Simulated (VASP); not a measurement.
# FrF (F-43m) in VASP: single point with PBE

Aim: the single point of FrF with PBE.

All numbers are computed with VASP 6.6.1; they aren't measurements. Logs are shortened: lines on timing, memory, paths and dates and some standing lists are left out, and cuts for length are marked.

### 1 The cell of the first run

Symmetry: F-43m, No. 216, cubic system. The conventional cell has a = 6.806 Å, b = 6.806 Å, c = 6.806 Å, α = 90.00°, β = 90.00°, γ = 90.00°. Fr (site symmetry -43m) has 4 F at 2.95 Å within 3.9 Å. F (site symmetry -43m) has 4 Fr at 2.95 Å within 3.9 Å.

### 2 Single point, PBE

INCAR reads:

```
PREC     = Accurate       # precision mode
ENCUT    = 520            # plane-wave cutoff, eV
EDIFF    = 1E-6           # SCF threshold, eV
ISMEAR   = 0              # smearing method
SIGMA    = 0.05           # smearing width, eV
LREAL    = F              # projectors in reciprocal space
LASPH    = T              # aspherical terms in the spheres
NELM     = 100            # most SCF steps
ALGO     = Normal         # electronic algorithm
ISIF     = 2              # what is computed and relaxed
LWAVE    = F              # write WAVECAR
LCHARG   = F              # write CHGCAR
GGA      = PE             # functional
NBANDS   = 24             # bands
```

KPOINTS reads:

```
Automatic mesh
0
Gamma
  6 6 6
```

POSCAR reads:

```
FrF
1.0
    0.0000000000      3.4031159828      3.4031159828
    3.4031159828      0.0000000000      3.4031159828
    6.8062319656      6.8062319656      0.0000000000
Fr F
2 2
Direct
    0.0000000000      0.0000000000      0.0000000000
    0.0000000000      0.0000000000      0.5000000000
    0.2500000000      0.2500000000      0.1250000000
    0.2500000000      0.2500000000      0.6250000000
```

Potentials or basis: VASP PAW PBE potentials, release 64 (Fr_sv, F).

On the command line:

```console
cat potpaw_PBE.64/Fr_sv/POTCAR potpaw_PBE.64/F/POTCAR > POTCAR
mpirun -np 1 vasp_std > vasp.out
```

OUTCAR:

```text
PREC = Accurate
   ENCUT = 520
   EDIFF = 1E-6
   ISMEAR = 0
   LREAL = F
   LASPH = T
   NELM = 100
   ISIF = 2
   GGA = PE

 ion  position               nearest neighbor table
   1  0.000  0.000  0.000-
   2  0.000  0.000  0.500-
   3  0.250  0.250  0.125-
   4  0.250  0.250  0.625-

  LATTYP: Found a trigonal (rhomboedric) cell.
 ALAT       =     8.3358976934
 COS(alpha) =     0.8333333333

  Lattice vectors:

 A1 = (   6.8062319656,   3.4031159828,  -3.4031159828)
 A2 = (   3.4031159828,   3.4031159828,  -6.8062319656)
 A3 = (   3.4031159828,   6.8062319656,  -3.4031159828)

Analysis of symmetry for initial positions (statically):
=====================================================================
 Subroutine PRICEL returns following result:

  LATTYP: Found a face centered cubic cell.
 ALAT       =     6.8062319656

  Lattice vectors:

 A1 = (   0.0000000000,   3.4031159828,   3.4031159828)
 A2 = (   3.4031159828,   0.0000000000,   3.4031159828)
 A3 = (   3.4031159828,   3.4031159828,   0.0000000000)

   2 primitive cells build up your supercell.

 Routine SETGRP: Setting up the symmetry group for a
 trigonal (rhombohedral) supercell.

 Subroutine GETGRP returns: Found  6 space group operations
 (whereof  6 operations were pure point group operations)
 out of a pool of 12 trial point group operations.

The static configuration has the point symmetry C_3v.

Analysis of symmetry for dynamics (positions and initial velocities):
=====================================================================
 Subroutine PRICEL returns following result:

  LATTYP: Found a face centered cubic cell.
 ALAT       =     6.8062319656

  Lattice vectors:

 A1 = (   0.0000000000,   3.4031159828,   3.4031159828)
 A2 = (   3.4031159828,   0.0000000000,   3.4031159828)
 A3 = (   3.4031159828,   3.4031159828,   0.0000000000)

   2 primitive cells build up your supercell.

 Routine SETGRP: Setting up the symmetry group for a
 trigonal (rhombohedral) supercell.

 Subroutine GETGRP returns: Found  6 space group operations
 (whereof  6 operations were pure point group operations)
 out of a pool of 12 trial point group operations.

The dynamic configuration has the point symmetry C_3v.

 Subroutine INISYM returns: Found  6 space group operations
 (whereof  6 operations are pure point group operations),
 and found     2 'primitive' translations

----------------------------------------------------------------------------------------

                                     Primitive cell

  volume of cell :      78.8243

  direct lattice vectors                    reciprocal lattice vectors
     0.000000000  3.403115983  3.403115983    -0.146924173  0.146924173  0.146924173
     3.403115983  0.000000000  3.403115983     0.146924173 -0.146924173  0.146924173
     3.403115983  3.403115983  0.000000000     0.146924173  0.146924173 -0.146924173

  length of vectors
     4.812732777  4.812732777  4.812732777     0.254480132  0.254480132  0.254480132

  position of ions in fractional coordinates (direct lattice)
     0.000000000  0.000000000  0.000000000
     0.250000000  0.250000000  0.250000000

  ion indices of the primitive-cell ions
   primitive index   ion index
                 1           1
                 2           3

----------------------------------------------------------------------------------------

 KPOINTS: Automatic mesh

Automatic generation of k-mesh.
 Grid dimensions read from file:
 generate k-points for:    6    6    6

 Generating k-lattice:

  Cartesian coordinates                     Fractional coordinates (reciprocal lattice)
    -0.024487362  0.024487362  0.024487362     0.166666667  0.000000000  0.000000000
     0.024487362 -0.024487362  0.024487362     0.000000000  0.166666667  0.000000000
     0.012243681  0.012243681 -0.012243681     0.000000000  0.000000000  0.166666667

  Length of vectors
     0.042413355  0.042413355  0.021206678

  Shift w.r.t. Gamma in fractional coordinates (k-lattice)
     0.000000000  0.000000000  0.000000000

 Subroutine IBZKPT returns following result:
 ===========================================

 Found     32 irreducible k-points:

 Following reciprocal coordinates:
            Coordinates               Weight
  0.000000  0.000000  0.000000      1.000000
  0.166667  0.000000  0.000000      6.000000
  0.333333  0.000000  0.000000      6.000000
  0.500000  0.000000  0.000000      3.000000
  0.166667  0.166667  0.000000      6.000000
  0.333333  0.166667  0.000000     12.000000
[... 16 lines left out ...]
 -0.166667  0.333333  0.166667     12.000000
 -0.166667 -0.333333  0.166667      6.000000
 [... further k-points ...]
   k-points           NKPTS =     32   k-points in BZ     NKDIM =     32   number of bands    NBANDS=     24
   number of dos      NEDOS =    301   number of ions     NIONS =      4
   total plane-waves  NPLWV =  93312
   dimension x,y,z NGX =    36 NGY =   36 NGZ =   72
   dimension x,y,z NGXF=    72 NGYF=   72 NGZF=  144
   ions per type =               2   2
   NGX,Y,Z   is equivalent  to a cutoff of  12.44, 12.44, 12.44 a.u.
   NGXF,Y,Z  is equivalent  to a cutoff of  24.87, 24.87, 24.87 a.u.
 SYSTEM =  unknown system
   PREC   = accura    normal or accurate (medium, high low for compatibility)
   ISTART =      0    job   : 0-new  1-cont  2-samecut
   ICHARG =      2    charge: 1-file 2-atom 10-const
   ISPIN  =      1    spin polarized calculation?
   LNONCOLLINEAR =      F non collinear calculations
   LSORBIT =      F    spin-orbit coupling
   LASPH  =      T    aspherical Exc in radial PAW
   ENCUT  =  520.0 eV  38.22 Ry    6.18 a.u.   8.95  8.95 17.90*2*pi/ulx,y,z
   NELM   =    100;   NELMIN=  2; NELMDL= -5     # of ELM steps
   EDIFF  = 0.1E-05   stopping-criterion for ELM
   LREAL  =      F    real-space projection
   EDIFFG = 0.1E-04   stopping-criterion for IOM
   NSW    =      0    number of steps for IOM
   IBRION =     -1    ionic relax: 0-MD 1-quasi-New 2-CG
   NFREE  =      0    steps in history (QN), initial steepest desc. (CG)
   ISIF   =      2    stress and relaxation
   ISYM   =      2    0-nonsym 1-usesym 2-fastsym
   POTIM  = 0.5000    time-step for ionic-motion
   TEBEG  =    0.0;   TEEND  =   0.0 temperature during run
   PSTRESS=    0.0 pullay stress
   NELECT =      32.0000    total number of electrons
   NUPDOWN=      -1.0000    fix difference up-down
   EMIN   =  10.00;   EMAX   =-10.00  energy-range for DOS
   EFERMI =   0.00;   METHOD = LEGACY
   ISMEAR =     0;   SIGMA  =   0.05  broadening in eV -4-tet -1-fermi 0-gaus
   EFERMI_NEDOS =   21; number of points for ismear=-14 and -15
   IALGO  =     38    algorithm
   IMIX   =      4    mixing-type and parameters
     AMIX     =   0.40;   BMIX     =  1.00
     AMIX_MAG =   1.60;   BMIX_MAG =  1.00
  volume/ion in A,a.u.               =      39.41       265.97
  Fermi-wavevector in a.u.,A,eV,Ry     =   0.962117  1.818138 12.594504  0.925670
  Thomas-Fermi vector in A             =   2.091548
   LORBIT       =      0    0 simple, 1 ext, 2 COOP (PROOUT), +10 PAW based schemes
   GGA     = PE    functional components
   LHFCALC =     F    Hartree Fock is set to
   AEXX    =    0.0000 exact exchange contribution
   IVDW    =     0    specifies the selected vdW correction
   LEPSILON=     F    determine dielectric tensor
   LRPA    =     F    only Hartree local field effects (RPA)
 non-spin polarized calculation
 Gauss-broadening in eV      SIGMA  =   0.05
  energy-cutoff  :      520.00
  volume of cell :      157.65
 maximum number of plane-waves:      4280
   NGX = 17   NGY = 17   NGZ = 35

 number of electron      32.0000025 magnetization

 Free energy of the ion-electron system (eV)
  ---------------------------------------------------
  ext. energy  EPLUGINS =         0.00000000
  ---------------------------------------------------
  free energy    TOTEN  =       -15.14282109 eV

  energy without entropy =      -15.14282109  energy(sigma->0) =      -15.14282109

 E-fermi :  -1.8544     XC(G=0):  -6.8862

 val. band max:       -2.1210464561   @ k =   0.5000   0.0000   0.0000
 cond. band min:       1.8587739910   @ k =   0.0000   0.0000   0.0000
 fundamental gap:      3.9798204471
 Fermi energy:        -1.8544040013

 k-point     1 :       0.0000    0.0000    0.0000
  band No.  band energies     occupation
      1     -22.8025      2.00000
      2     -22.7010      2.00000
      3     -20.8810      2.00000
      4     -20.7721      2.00000
      5      -6.8859      2.00000
      6      -6.4779      2.00000
[... 16 lines left out ...]
     23       7.1300      0.00000
     24       7.1300      0.00000

 k-point     2 :       0.1667    0.0000    0.0000
  band No.  band energies     occupation
      1     -22.7782      2.00000
      2     -22.6921      2.00000
      3     -20.8904      2.00000
      4     -20.7982      2.00000
      5      -6.8893      2.00000
      6      -6.5397      2.00000
[... 16 lines left out ...]
     23       6.8325      0.00000
     24       6.8325      0.00000

 k-point     3 :       0.3333    0.0000    0.0000
  band No.  band energies     occupation
      1     -22.7275      2.00000
      2     -22.6741      2.00000
      3     -20.9098      2.00000
      4     -20.8526      2.00000
      5      -6.8336      2.00000
      6      -6.7529      2.00000
[... 16 lines left out ...]
     23       7.3215      0.00000
     24       7.7466      0.00000

 k-point     4 :       0.5000    0.0000    0.0000
  band No.  band energies     occupation
      1     -22.7010      2.00000
      2     -22.6648      2.00000
      3     -20.9193      2.00000
      4     -20.8810      2.00000
      5      -6.8859      2.00000
      6      -6.7118      2.00000
[... 16 lines left out ...]
     23       8.5454      0.00000
     24       9.0274      0.00000

 k-point     5 :       0.1667    0.1667    0.0000
  band No.  band energies     occupation
      1     -22.7700      2.00000
      2     -22.7011      2.00000
      3     -20.8808      2.00000
      4     -20.8071      2.00000
      5      -6.8621      2.00000
      6      -6.4940      2.00000
[... 451 lines left out ...]
 k-point    22 :      -0.3333    0.3333    0.1667
  band No.  band energies     occupation
      1     -22.6740      2.00000
      2     -22.6740      2.00000
      3     -20.9098      2.00000
      4     -20.9098      2.00000
      5      -6.9252      2.00000
      6      -6.9252      2.00000
[... 16 lines left out ...]
     23       7.4029      0.00000
     24       7.4029      0.00000

 k-point    23 :      -0.1667    0.3333    0.1667
  band No.  band energies     occupation
      1     -22.6988      2.00000
      2     -22.6673      2.00000
      3     -20.9171      2.00000
      4     -20.8833      2.00000
      5      -6.9017      2.00000
      6      -6.8514      2.00000
[... 16 lines left out ...]
     23       6.8188      0.00000
     24       7.7590      0.00000

 k-point    24 :      -0.1667   -0.3333    0.1667
  band No.  band energies     occupation
      1     -22.7101      2.00000
      2     -22.7101      2.00000
      3     -20.8712      2.00000
      4     -20.8712      2.00000
      5      -6.7518      2.00000
      6      -6.7518      2.00000
[... 16 lines left out ...]
     23       7.2164      0.00000
     24       7.2164      0.00000

 [... further k-points ...]
[... 5 lines left out ...]
  --------------------------------------------------------------------------------------
  -------------------------------------------------------------------------------------
  Total       -0.0677785     -0.0677785     -0.0677785     -0.0000510      0.0000510      0.0000510
  in kB       -0.6888300     -0.6888300     -0.6888300     -0.0005178      0.0005178      0.0005178
  external PRESSURE =      -0.6888300 kB  Pullay stress =       0.0000000 kB

 VOLUME and BASIS-vectors are now :
 -----------------------------------------------------------------------------
  energy-cutoff  :      520.00
  volume of cell :      157.65
      direct lattice vectors                 reciprocal lattice vectors
     0.000000000  3.403115983  3.403115983    -0.146924173  0.146924173  0.146924173
     3.403115983  0.000000000  3.403115983     0.146924173 -0.146924173  0.146924173
     6.806231966  6.806231966  0.000000000     0.073462086  0.073462086 -0.073462086

 POSITION                                       TOTAL-FORCE (eV/Angst)
 -----------------------------------------------------------------------------------
      0.00000      0.00000      0.00000        -0.000003     -0.000003      0.000003
      3.40312      3.40312      0.00000        -0.000003     -0.000003      0.000003
      1.70156      1.70156      1.70156         0.000003      0.000003     -0.000003
      5.10467      5.10467      1.70156         0.000003      0.000003     -0.000003
 -----------------------------------------------------------------------------------
    total drift:                                0.000018      0.000018     -0.000018

  FREE ENERGIE OF THE ION-ELECTRON SYSTEM (eV)
  ---------------------------------------------------
  free  energy   TOTEN  =       -15.1428210943 eV

  energy  without entropy=      -15.1428210943  energy(sigma->0) =      -15.14282109
```

Wall time 73 s (1 thread of Intel Xeon 6975P-C (Granite Rapids), shared host); peak memory 0.37 GiB.

What came out:

```
Free energy            : -15.1428 eV
Pressure               : -0.1 GPa
Band gap on the k mesh : 3.98 eV
```

Caveat: spin-orbit coupling is left out, which moves the levels of the heavy elements.
